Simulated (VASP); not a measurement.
A run of VASP 6.6.1:

File INCAR:

```
SYSTEM = Si62Sb
  PREC = Accurate
  ENCUT = 400
  EDIFF = 1E-6
  ISMEAR = -1
  SIGMA = 0.05
  LREAL = Auto
  LASPH = .True.
  NELM = 120
  ALGO = Normal
  ISIF = 2
  LWAVE = .False.
  LCHARG = .True.
  GGA = PS
  LELF = .True.
  LVHAR = .True.
  NBANDS = 164
  NELECT = 252.0
  GGA_COMPAT = .False.
```

The input KPOINTS:

```
regular mesh
0
Gamma
  1 1 1
  0 0 0
```

Contents of POSCAR:

```
Si62Sb
1.0
   10.8655790000      0.0000000000      0.0000000000
    0.0000000000     10.8655790000      0.0000000000
    0.0000000000      0.0000000000     10.8655790000
Si Sb
62 1
Direct
    0.0010800000      0.0005800000      0.0006600000
    0.0003100000      0.9998300000      0.5015400000
    0.0003000000      0.5014700000      0.9998800000
    0.0010100000      0.5002100000      0.5002900000
    0.5019600000      0.9998400000      0.9998900000
    0.5007000000      0.0005200000      0.5002900000
    0.5007000000      0.5002200000      0.0006000000
    0.1258000000      0.1253000000      0.1253800000
    0.1261300000      0.1256500000      0.6249000000
    0.1261200000      0.6248200000      0.1257100000
    0.1251400000      0.6257200000      0.6258300000
    0.6253200000      0.1256500000      0.1257100000
    0.6262600000      0.1246200000      0.6258400000
    0.6262400000      0.6257300000      0.1247300000
    0.2512400000      0.2507600000      0.0000300000
    0.2511200000      0.2506000000      0.4993300000
    0.2506900000      0.7498600000      0.0009500000
    0.2546200000      0.7467800000      0.5023700000
    0.7503800000      0.2501900000      0.0009400000
    0.7472200000      0.2541200000      0.5023300000
    0.7514200000      0.7509100000      0.0006000000
    0.7525600000      0.7520700000      0.4997500000
    0.3758500000      0.3753300000      0.1251400000
    0.3786500000      0.3780600000      0.6163500000
    0.3752300000      0.8738600000      0.1266500000
    0.3764900000      0.8757400000      0.6259600000
    0.8743300000      0.3747400000      0.1266900000
    0.8762000000      0.3759700000      0.6259300000
    0.8760700000      0.8755600000      0.1258800000
    0.8759600000      0.8754300000      0.6266700000
    0.2512400000      0.9999400000      0.2508200000
    0.2506700000      0.0008800000      0.7499500000
    0.2511000000      0.4992300000      0.2506800000
    0.2546900000      0.5022400000      0.7467800000
    0.7503700000      0.0008800000      0.2502500000
    0.7514400000      0.0004900000      0.7510000000
    0.7471900000      0.5022200000      0.2542600000
    0.7525400000      0.4996700000      0.7521300000
    0.3758200000      0.1250400000      0.3754000000
    0.3752200000      0.1266100000      0.8739200000
    0.3784600000      0.6165100000      0.3780300000
    0.3764800000      0.6258600000      0.8757900000
    0.8743400000      0.1266100000      0.3748000000
    0.8760800000      0.1258000000      0.8756400000
    0.8762000000      0.6258400000      0.3760500000
    0.8759200000      0.6265900000      0.8755100000
    0.0004600000      0.2507600000      0.2508300000
    0.0013600000      0.2502000000      0.7499500000
    0.0013600000      0.7498600000      0.2502800000
    0.0010100000      0.7509100000      0.7510000000
    0.4997400000      0.2506000000      0.2506900000
    0.5027600000      0.2541200000      0.7468300000
    0.5027700000      0.7467900000      0.2541900000
    0.5002000000      0.7520700000      0.7521500000
    0.1255600000      0.3753300000      0.3754300000
    0.1271200000      0.3747400000      0.8739100000
    0.1270900000      0.8738500000      0.3748100000
    0.1263000000      0.8755600000      0.8756500000
    0.6167300000      0.3780700000      0.3782400000
    0.6263500000      0.3759800000      0.8758100000
    0.6263700000      0.8757500000      0.3760600000
    0.6271000000      0.8754500000      0.8755400000
    0.5952600000      0.5947300000      0.5948200000
```

Potentials or basis: VASP PAW PBE potentials, release 64 (Si, Sb).

Launch:

```console
$ cat potpaw_PBE.64/Si/POTCAR potpaw_PBE.64/Sb/POTCAR > POTCAR
$ mpirun -np 1 vasp_gam > vasp.out
```

Hardware: 1 thread of Intel Xeon 8481C, on a shared host.

Question: How long does it take, and how much memory?

Answer: It took 3.6 min on 1 thread of Intel Xeon 8481C (shared host), peak memory 0.7 GiB. Counts: scf iterations 14, k points 1.
